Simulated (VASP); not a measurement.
# Ag (Fm-3m) in VASP: single point with PBEsol

Aim: the single point of Ag with PBEsol.

Everything below comes from runs of VASP 6.6.1. Logs are shortened: lines on timing, memory, paths and dates and some standing lists are left out, and cuts for length are marked.

### Step 1. The cell of the first run

Symmetry: Fm-3m, No. 225, cubic system. Conventional cell: a = 4.055 Å, b = 4.055 Å, c = 4.055 Å, α = 90.00°, β = 90.00°, γ = 90.00°. Within 3.8 Å of Ag (site symmetry m-3m) lie 12 Ag at 2.87 Å.

### Step 2. Single point, PBEsol

File INCAR:

```
SYSTEM = Ag
PREC = Accurate
ENCUT = 500
EDIFF = 1E-6
ISMEAR = 0
SIGMA = 0.1
LREAL = .False.
LASPH = .True.
NELM = 120
ALGO = Normal
ISIF = 2
LWAVE = .False.
LCHARG = .False.
GGA = PS
NBANDS = 12
GGA_COMPAT = .False.
```

File KPOINTS:

```
regular mesh
0
Gamma
  26 26 26
  0 0 0
```

File POSCAR:

```
Ag
1.0
    0.0000000000      2.0273484231      2.0273484231
    2.0273484231      0.0000000000      2.0273484231
    2.0273484231      2.0273484231      0.0000000000
Ag
1
Direct
    0.0000000000      0.0000000000      0.0000000000
```

Potentials or basis: VASP PAW PBE potentials, release 64 (Ag).

Launch:

```sh
cat potpaw_PBE.64/Ag/POTCAR > POTCAR
mpirun -np 1 vasp_std > vasp.out
```

OUTCAR:

```text
SYSTEM = Ag
   PREC = Accurate
   ENCUT = 500
   EDIFF = 1E-6
   ISMEAR = 0
   LREAL = .False.
   LASPH = .True.
   NELM = 120
   ISIF = 2
   GGA = PS

 ion  position               nearest neighbor table
   1  0.000  0.000  0.000-

  LATTYP: Found a face centered cubic cell.
 ALAT       =     4.0546968462

  Lattice vectors:

 A1 = (   0.0000000000,   2.0273484231,   2.0273484231)
 A2 = (   2.0273484231,   0.0000000000,   2.0273484231)
 A3 = (   2.0273484231,   2.0273484231,   0.0000000000)

Analysis of symmetry for initial positions (statically):
=====================================================================
 Subroutine PRICEL returns:
 Original cell was already a primitive cell.

 Routine SETGRP: Setting up the symmetry group for a
 face centered cubic supercell.

 Subroutine GETGRP returns: Found 48 space group operations
 (whereof 48 operations were pure point group operations)
 out of a pool of 48 trial point group operations.

The static configuration has the point symmetry O_h .

Analysis of symmetry for dynamics (positions and initial velocities):
=====================================================================
 Subroutine PRICEL returns:
 Original cell was already a primitive cell.

 Routine SETGRP: Setting up the symmetry group for a
 face centered cubic supercell.

 Subroutine GETGRP returns: Found 48 space group operations
 (whereof 48 operations were pure point group operations)
 out of a pool of 48 trial point group operations.

The dynamic configuration has the point symmetry O_h .

 Subroutine INISYM returns: Found 48 space group operations
 (whereof 48 operations are pure point group operations),
 and found     1 'primitive' translations

----------------------------------------------------------------------------------------

                                     Primitive cell

  volume of cell :      16.6654

  direct lattice vectors                    reciprocal lattice vectors
     0.000000000  2.027348423  2.027348423    -0.246627563  0.246627563  0.246627563
     2.027348423  0.000000000  2.027348423     0.246627563 -0.246627563  0.246627563
     2.027348423  2.027348423  0.000000000     0.246627563  0.246627563 -0.246627563

  length of vectors
     2.867103636  2.867103636  2.867103636     0.427171469  0.427171469  0.427171469

  position of ions in fractional coordinates (direct lattice)
     0.000000000  0.000000000  0.000000000

  ion indices of the primitive-cell ions
   primitive index   ion index
                 1           1

----------------------------------------------------------------------------------------

 KPOINTS: regular mesh

Automatic generation of k-mesh.
 Grid dimensions read from file:
 generate k-points for:   26   26   26

 Generating k-lattice:

  Cartesian coordinates                     Fractional coordinates (reciprocal lattice)
    -0.009485675  0.009485675  0.009485675     0.038461538  0.000000000  0.000000000
     0.009485675 -0.009485675  0.009485675     0.000000000  0.038461538  0.000000000
     0.009485675  0.009485675 -0.009485675     0.000000000  0.000000000  0.038461538

  Length of vectors
     0.016429672  0.016429672  0.016429672

  Shift w.r.t. Gamma in fractional coordinates (k-lattice)
     0.000000000  0.000000000  0.000000000

 Subroutine IBZKPT returns following result:
 ===========================================

 Found    511 irreducible k-points:

 Following reciprocal coordinates:
            Coordinates               Weight
  0.000000  0.000000  0.000000      1.000000
  0.038462  0.000000  0.000000      8.000000
  0.076923  0.000000  0.000000      8.000000
  0.115385  0.000000  0.000000      8.000000
  0.153846  0.000000  0.000000      8.000000
  0.192308  0.000000  0.000000      8.000000
[... 16 lines left out ...]
  0.346154  0.038462  0.000000     24.000000
  0.384615  0.038462  0.000000     24.000000
 [... further k-points ...]
   k-points           NKPTS =    511   k-points in BZ     NKDIM =    511   number of bands    NBANDS=     12
   number of dos      NEDOS =    301   number of ions     NIONS =      1
   total plane-waves  NPLWV =  13824
   dimension x,y,z NGX =    24 NGY =   24 NGZ =   24
   dimension x,y,z NGXF=    48 NGYF=   48 NGZF=   48
   ions per type =               1
   NGX,Y,Z   is equivalent  to a cutoff of  13.92, 13.92, 13.92 a.u.
   NGXF,Y,Z  is equivalent  to a cutoff of  27.83, 27.83, 27.83 a.u.
 SYSTEM =  Ag
   PREC   = accura    normal or accurate (medium, high low for compatibility)
   ISTART =      0    job   : 0-new  1-cont  2-samecut
   ICHARG =      2    charge: 1-file 2-atom 10-const
   ISPIN  =      1    spin polarized calculation?
   LNONCOLLINEAR =      F non collinear calculations
   LSORBIT =      F    spin-orbit coupling
   LASPH  =      T    aspherical Exc in radial PAW
   ENCUT  =  500.0 eV  36.75 Ry    6.06 a.u.   5.23  5.23  5.23*2*pi/ulx,y,z
   NELM   =    120;   NELMIN=  2; NELMDL= -5     # of ELM steps
   EDIFF  = 0.1E-05   stopping-criterion for ELM
   LREAL  =      F    real-space projection
   EDIFFG = 0.1E-04   stopping-criterion for IOM
   NSW    =      0    number of steps for IOM
   IBRION =     -1    ionic relax: 0-MD 1-quasi-New 2-CG
   NFREE  =      0    steps in history (QN), initial steepest desc. (CG)
   ISIF   =      2    stress and relaxation
   ISYM   =      2    0-nonsym 1-usesym 2-fastsym
   POTIM  = 0.5000    time-step for ionic-motion
   TEBEG  =    0.0;   TEEND  =   0.0 temperature during run
   PSTRESS=    0.0 pullay stress
   NELECT =      11.0000    total number of electrons
   NUPDOWN=      -1.0000    fix difference up-down
   EMIN   =  10.00;   EMAX   =-10.00  energy-range for DOS
   EFERMI =   0.00;   METHOD = LEGACY
   ISMEAR =     0;   SIGMA  =   0.10  broadening in eV -4-tet -1-fermi 0-gaus
   EFERMI_NEDOS =   21; number of points for ismear=-14 and -15
   IALGO  =     38    algorithm
   IMIX   =      4    mixing-type and parameters
     AMIX     =   0.40;   BMIX     =  1.00
     AMIX_MAG =   1.60;   BMIX_MAG =  1.00
  volume/ion in A,a.u.               =      16.67       112.46
  Fermi-wavevector in a.u.,A,eV,Ry     =   1.425391  2.693598 27.643493  2.031739
  Thomas-Fermi vector in A             =   2.545780
   LORBIT       =      0    0 simple, 1 ext, 2 COOP (PROOUT), +10 PAW based schemes
   GGA     = PS    functional components
   LHFCALC =     F    Hartree Fock is set to
   AEXX    =    0.0000 exact exchange contribution
   IVDW    =     0    specifies the selected vdW correction
   LEPSILON=     F    determine dielectric tensor
   LRPA    =     F    only Hartree local field effects (RPA)
 non-spin polarized calculation
 Gauss-broadening in eV      SIGMA  =   0.10
  energy-cutoff  :      500.00
  volume of cell :       16.67
 maximum number of plane-waves:       444
 NGX is ok and might be reduce to    24

 number of electron      11.0000001 magnetization

 Free energy of the ion-electron system (eV)
  ---------------------------------------------------
  ext. energy  EPLUGINS =         0.00000000
  ---------------------------------------------------
  free energy    TOTEN  =        -3.31109453 eV

  energy without entropy =       -3.31020294  energy(sigma->0) =       -3.31064874

 E-fermi :   8.5884     XC(G=0): -12.5492

 val. band max:        8.5556631442   @ k =   0.5000   0.1538   0.0385
 cond. band min:       8.6178411164   @ k =   0.4615   0.3846   0.0385
 fundamental gap:      0.0621779722
 Fermi energy:         8.5883756536

 k-point     1 :       0.0000    0.0000    0.0000
  band No.  band energies     occupation
      1       0.5516      2.00000
      2       3.6969      2.00000
      3       3.6969      2.00000
      4       3.6969      2.00000
      5       4.7866      2.00000
      6       4.7866      2.00000
      7      24.5860      0.00000
      8      28.2938      0.00000
      9      28.2938      0.00000
     10      28.2938      0.00000
     11      33.1718      0.00000
     12      34.4494      0.00000

 k-point     2 :       0.0385    0.0000    0.0000
  band No.  band energies     occupation
      1       0.5991      2.00000
      2       3.6850      2.00000
      3       3.7106      2.00000
      4       3.7106      2.00000
      5       4.7810      2.00000
      6       4.7810      2.00000
      7      24.6044      0.00000
      8      27.8549      0.00000
      9      28.3175      0.00000
     10      28.3175      0.00000
     11      33.3741      0.00000
     12      34.3881      0.00000

 k-point     3 :       0.0769    0.0000    0.0000
  band No.  band energies     occupation
      1       0.7392      2.00000
      2       3.6527      2.00000
      3       3.7493      2.00000
      4       3.7493      2.00000
      5       4.7668      2.00000
      6       4.7668      2.00000
      7      24.6149      0.00000
      8      26.8755      0.00000
      9      28.3834      0.00000
     10      28.3834      0.00000
     11      33.0706      0.00000
     12      34.1887      0.00000

 k-point     4 :       0.1154    0.0000    0.0000
  band No.  band energies     occupation
      1       0.9643      2.00000
      2       3.6110      2.00000
      3       3.8051      2.00000
      4       3.8051      2.00000
      5       4.7520      2.00000
      6       4.7520      2.00000
      7      24.3706      0.00000
      8      25.9285      0.00000
      9      28.4747      0.00000
     10      28.4747      0.00000
     11      32.4133      0.00000
     12      33.8280      0.00000

 k-point     5 :       0.1538    0.0000    0.0000
  band No.  band energies     occupation
      1       1.2571      2.00000
      2       3.5820      2.00000
      3       3.8635      2.00000
      4       3.8635      2.00000
      5       4.7508      2.00000
      6       4.7508      2.00000
      7      23.4192      0.00000
      8      25.5598      0.00000
      9      28.5619      0.00000
     10      28.5619      0.00000
     11      31.8413      0.00000
     12      33.3259      0.00000
[... 228 lines left out ...]
      1       2.0468      2.00000
      2       3.8281      2.00000
      3       3.9277      2.00000
      4       3.9597      2.00000
      5       4.9015      2.00000
      6       5.0311      2.00000
      7      19.6116      0.00000
      8      25.1198      0.00000
      9      27.3797      0.00000
     10      29.4028      0.00000
     11      30.6261      0.00000
     12      32.5124      0.00000

 k-point    22 :       0.3077    0.0385    0.0000
  band No.  band energies     occupation
      1       2.1464      2.00000
      2       3.8462      2.00000
      3       3.8915      2.00000
      4       4.3154      2.00000
      5       5.1238      2.00000
      6       5.1656      2.00000
      7      18.1199      0.00000
      8      24.8412      0.00000
      9      27.1254      0.00000
     10      28.8160      0.00000
     11      30.9848      0.00000
     12      32.2858      0.00000

 k-point    23 :       0.3462    0.0385    0.0000
  band No.  band energies     occupation
      1       2.1570      2.00000
      2       3.7946      2.00000
      3       3.8428      2.00000
      4       4.7731      2.00000
      5       5.3068      2.00000
      6       5.4979      2.00000
      7      16.6637      0.00000
      8      24.5406      0.00000
      9      26.8546      0.00000
     10      28.1575      0.00000
     11      31.3239      0.00000
     12      32.1330      0.00000

 k-point    24 :       0.3846    0.0385    0.0000
  band No.  band energies     occupation
      1       2.1277      2.00000
      2       3.7417      2.00000
      3       3.7924      2.00000
      4       5.0950      2.00000
      5       5.4366      2.00000
      6       6.1228      2.00000
      7      15.2745      0.00000
      8      24.2626      0.00000
      9      26.6094      0.00000
     10      27.5401      0.00000
     11      31.5622      0.00000
     12      32.0357      0.00000

 [... further k-points ...]

------------------------ aborting loop because EDIFF is reached ----------------------------------------

  FORCE on cell =-STRESS in cart. coord.  units (eV):
  Direction    XX          YY          ZZ          XY          YZ          ZX
  --------------------------------------------------------------------------------------
  -------------------------------------------------------------------------------------
  Total       -0.0301757     -0.0301757     -0.0301757     -0.0000000      0.0000000      0.0000000
  in kB       -2.9010336     -2.9010336     -2.9010336     -0.0000000      0.0000000      0.0000000
  external PRESSURE =      -2.9010336 kB  Pullay stress =       0.0000000 kB

 VOLUME and BASIS-vectors are now :
 -----------------------------------------------------------------------------
  energy-cutoff  :      500.00
  volume of cell :       16.67
      direct lattice vectors                 reciprocal lattice vectors
     0.000000000  2.027348423  2.027348423    -0.246627563  0.246627563  0.246627563
     2.027348423  0.000000000  2.027348423     0.246627563 -0.246627563  0.246627563
     2.027348423  2.027348423  0.000000000     0.246627563  0.246627563 -0.246627563

 POSITION                                       TOTAL-FORCE (eV/Angst)
 -----------------------------------------------------------------------------------
      0.00000      0.00000      0.00000         0.000000      0.000000      0.000000
 -----------------------------------------------------------------------------------
    total drift:                               -0.000000      0.000000      0.000000

  FREE ENERGIE OF THE ION-ELECTRON SYSTEM (eV)
  ---------------------------------------------------
  free  energy   TOTEN  =        -3.3110945334 eV

  energy  without entropy=       -3.3102029429  energy(sigma->0) =       -3.31064874
```

Wall time 43 s (1 thread of Intel Xeon (Emerald Rapids), shared host); peak memory 0.22 GiB.

What came out:

- Free energy: -3.3111 eV
- Pressure: -0.3 GPa
- Band gap on the k mesh: zero (an odd number of electrons rules out a gap without spin polarisation)

Caveat: the PAW data sets were made with another functional, which shifts forces and pressure a little.

The gap in the log of VASP goes by the Fermi energy; the results here count the filled bands.